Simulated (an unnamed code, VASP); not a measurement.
Zn2SnO3: VASP beside the unnamed code

File INCAR:

```
SYSTEM = Zn2SnO3
ALGO = Normal
EDIFF = 1E-6
ENCUT = 1340
GGA = PE
GGA_COMPAT = .False.
ISIF = 2
ISMEAR = 0
LASPH = .True.
LCHARG = .False.
LREAL = .False.
LWAVE = .False.
NBANDS = 37
NELM = 120
PREC = Accurate
SIGMA = 0.1
```

The input KPOINTS:

```
k-points
0
Gamma
  6 6 2
  0 0 0
```

The input POSCAR:

```
Zn2SnO3
1.0
    3.7444783200      0.0000000000      0.0000000000
   -1.8722391600      3.2428133500      0.0000000000
    0.0000000000      0.0000000000      8.5564857900
Zn Sn O
2 1 3
Direct
    0.3333333300      0.6666666700      0.0000000000
    0.6666666700      0.3333333300      0.0000000000
    0.0000000000      0.0000000000      0.5000000000
    0.0000000000      0.0000000000      0.0000000000
    0.0000000000      0.0000000000      0.2808967200
    0.0000000000      0.0000000000      0.7191032800
```

Input for the unnamed code:

```yaml
crystal:
  lattice:
    - [3.74447832, 0.0, 0.0]
    - [-1.87223916, 3.24281335, 0.0]
    - [0.0, 0.0, 8.55648579]
  atoms:
    - { symbol: Zn, position: [0.33333333, 0.66666667, 0.0] }
    - { symbol: Zn, position: [0.66666667, 0.33333333, 0.0] }
    - { symbol: Sn, position: [0.0, 0.0, 0.5] }
    - { symbol: O, position: [0.0, 0.0, 0.0] }
    - { symbol: O, position: [0.0, 0.0, 0.28089672] }
    - { symbol: O, position: [0.0, 0.0, 0.71910328] }
basis:
  ecutwfc: 420
kpoints:
  mp_grid: { grid: [6, 6, 2] }
hamiltonian:
  xc: pbe
scf:
  occupations: { method: gaussian, width: 0.1 }
  lower_state_search: "off"
output:
  forces: true
  stress: true
  eigenvalues: true
```

Alike in both runs: task single point; functional PBE; k mesh 6 × 6 × 2; occupations gaussian, width 0.1 eV; no spin polarisation.

|  | VASP | unnamed code |
| --- | --- | --- |
| version | VASP 6.6.1 | unnamed code |
| potentials or method | VASP PAW PBE potentials, release 64 (Zn, Sn_d, O_h) | scalar-relativistic, plane waves, PAW |
| plane-wave cutoff (eV) | 1340 | 420 |
| valence electrons in the cell | 56 | 56 |

```tsv
	VASP	unnamed code	unnamed code less VASP
gap on the k mesh at the Fermi level (eV)	none	none	-
pressure (GPa)	12.2	11.9	-0.29
traceless stress, the component that is largest in VASP (GPa)	-6.64	-6.31	+0.325
rms of the force components (eV/Å)	0.025	0.016	-0.0086
```

Atom by atom the forces differ by 0.009 eV/Å (rms over components). A gap of «none» marks a metal or a gap that the smearing closes. With one functional, cell and mesh, what is left measures potentials, basis and numerics.

The k mesh is coarse, so the values compare programs but aren't converged.

How long it took:

- unnamed code: 6 s of wall time on 1 thread of an Arm Neoverse V1, started by `dft run input.yaml --threads 1 --pin off --max-ram 2560MiB --backend cpu --events-out ev --progress --plain --runs-dir out`.

Each run was timed once on a host shared with other jobs, which can slow it. A run may also have computed things that aren't shown. The unnamed code was a development build. These times show the scale of the cost.
